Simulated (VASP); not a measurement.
Here is a VASP 6.6.1 calculation.

The input INCAR:

```
PREC = Accurate
ENCUT = 500
EDIFF = 1E-6
ISMEAR = 0
SIGMA = 0.15
LREAL = F
LASPH = T
NELM = 120
ALGO = Normal
ISIF = 2
LWAVE = F
LCHARG = T
GGA = PE
LELF = T
LVHAR = T
NBANDS = 37
GGA_COMPAT = F
```

KPOINTS

```
Automatic mesh
0
Gamma
  3 3 2
```

Contents of POSCAR:

```
SbAu3S3
1.0
    3.6640775793      0.0000000000      0.0000000000
    0.0000000000      3.6652912348      0.0000000000
    0.0000000000      0.0000000000     11.1551648855
Sb S Au
1 3 3
Direct
    0.0000000000      0.0000000000      0.5000000000
    0.0000000000      0.0000000000      0.0000000000
    0.5000000000      0.5000000000      0.2197045190
    0.5000000000      0.5000000000      0.7802954810
    0.5000000000      0.5000000000      0.0000000000
    0.0000000000      0.0000000000      0.2511494187
    0.0000000000      0.0000000000      0.7488505813
```

Potentials or basis: VASP PAW PBE potentials, release 64 (Sb, S, Au).

Command:

```sh
$ cat potpaw_PBE.64/Sb/POTCAR potpaw_PBE.64/S/POTCAR potpaw_PBE.64/Au/POTCAR > POTCAR
$ mpirun -np 1 vasp_std > vasp.out
```

(1) What does it give for the largest force?

(2) Estimate the band gap on the k mesh.

(3) Estimate the pressure.

Answers

(1) 0.025 eV/Å.

(2) zero (bands 28 and 29 overlap by 1.34 eV).

(3) -0.2 GPa.

Caveat: the k points lie up to 0.57 Å⁻¹ apart, too coarse for converged energies and pressures of a metal; spin-orbit coupling is left out, which moves the levels of the heavy elements.

Timing: the PBE single point behind this (7 atoms in its input) took 60 s of wall time on one MPI rank of Intel Xeon (Emerald Rapids). The host was shared, so the time is rough.
